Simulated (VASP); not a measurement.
Write the native input for VASP 6.6.1 that does the following.

```yaml
Task: single point
Functional: PBE
Potentials_or_basis: VASP PAW PBE potentials, release 64 (Sn_d, O, S)
Cutoff: 520 eV
k_mesh: 12 × 12 × 1
Occupations: fermi-dirac, width 0.02 eV
Spin: no spin polarisation
Dipole_correction: yes
Further_INCAR_settings: ALGO = Normal; EDIFF = 1e-06; NBANDS = 20
```

The structure of SnSO lies in POSCAR:

```
SnSO
1.0
    3.2901790327      0.0000000000      0.0000000000
   -1.6450895163      2.8493786253      0.0000000000
    0.0000000000      0.0000000000     29.1107887816
Sn O S
1 1 1
Direct
    0.0000000000      0.0000000000      0.3159230548
    0.3333333333      0.6666666667      0.3496407984
    0.6666666667      0.3333333333      0.2619273324
```

This cell differs from its parent crystal: strain -4.0%.

These files were run (other wordings do the same):

INCAR

```
SYSTEM = SnSO
  PREC = Accurate
  ENCUT = 520
  EDIFF = 1E-6
  ISMEAR = -1
  SIGMA = 0.02
  LREAL = .False.
  LASPH = .True.
  NELM = 100
  ALGO = Normal
  ISIF = 2
  LWAVE = .False.
  LCHARG = .True.
  LDIPOL = .True.
  IDIPOL = 3
  DIPOL = 0.5 0.5 0.309
  GGA = PE
  LELF = .True.
  LVHAR = .True.
  LVACPOTAV = .True.
  NBANDS = 20
```

KPOINTS

```
regular mesh
0
Gamma
  12 12 1
  0 0 0
```

Potentials or basis: VASP PAW PBE potentials, release 64 (Sn_d, O, S).

Command:

```bash
$ cat potpaw_PBE.64/Sn_d/POTCAR potpaw_PBE.64/O/POTCAR potpaw_PBE.64/S/POTCAR > POTCAR
$ mpirun -np 1 vasp_std > vasp.out
```

It gave:

* Largest force: 0.532 eV/Å
* Band gap on the k mesh: 0.55 eV

Caveat: the cell differs from its parent crystal (strain -4.0%); semilocal functionals underestimate gaps, and a narrow one can read as zero; spin-orbit coupling is left out, which moves the levels of the heavy elements.

Wall time 80 s on 1 thread of Intel(R) Xeon(R) 6975P-C (Granite Rapids), on a shared host, peak memory 0.39 GiB.
